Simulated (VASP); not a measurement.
A run of VASP 6.6.1:

The input INCAR:

```
SYSTEM = Yb3BP3
ALGO = Normal
EDIFF = 1E-7
ENCUT = 520
GGA = PE
ISIF = 2
ISMEAR = 0
LASPH = .TRUE.
LCHARG = .FALSE.
LREAL = .FALSE.
LWAVE = .FALSE.
NBANDS = 54
NELM = 80
PREC = Accurate
SIGMA = 0.1
```

File KPOINTS:

```
k-points
0
G
  4 4 4
  0 0 0
```

File POSCAR:

```
Yb3BP3
1.0
    5.4487901162      0.0000000000      0.0000000000
    0.0000000000      5.4487901162      0.0000000000
    0.0000000000      0.0000000000      5.4487901162
Yb B P
3 1 3
Direct
    0.5000000000      0.5000000000      0.0000000000
    0.0000000000      0.5000000000      0.5000000000
    0.5000000000      0.0000000000      0.5000000000
    0.5000000000      0.5000000000      0.5000000000
    0.5000000000      0.0000000000      0.0000000000
    0.0000000000      0.5000000000      0.0000000000
    0.0000000000      0.0000000000      0.5000000000
```

Potentials or basis: VASP PAW PBE potentials, release 64 (Yb, B, P).

The run is started by

```console
$ cat potpaw_PBE.64/Yb/POTCAR potpaw_PBE.64/B/POTCAR potpaw_PBE.64/P/POTCAR > POTCAR
$ mpirun -np 1 vasp_std > vasp.out
```

Hardware: 1 thread of Intel Xeon 8259CL, on a shared host.

**Question.** How long does it take, and how much memory?

**Answer.** It took 17 min on 1 thread of Intel Xeon 8259CL, on a shared host, peak memory 0.32 GiB. Counts: scf iterations 67, k points 10.
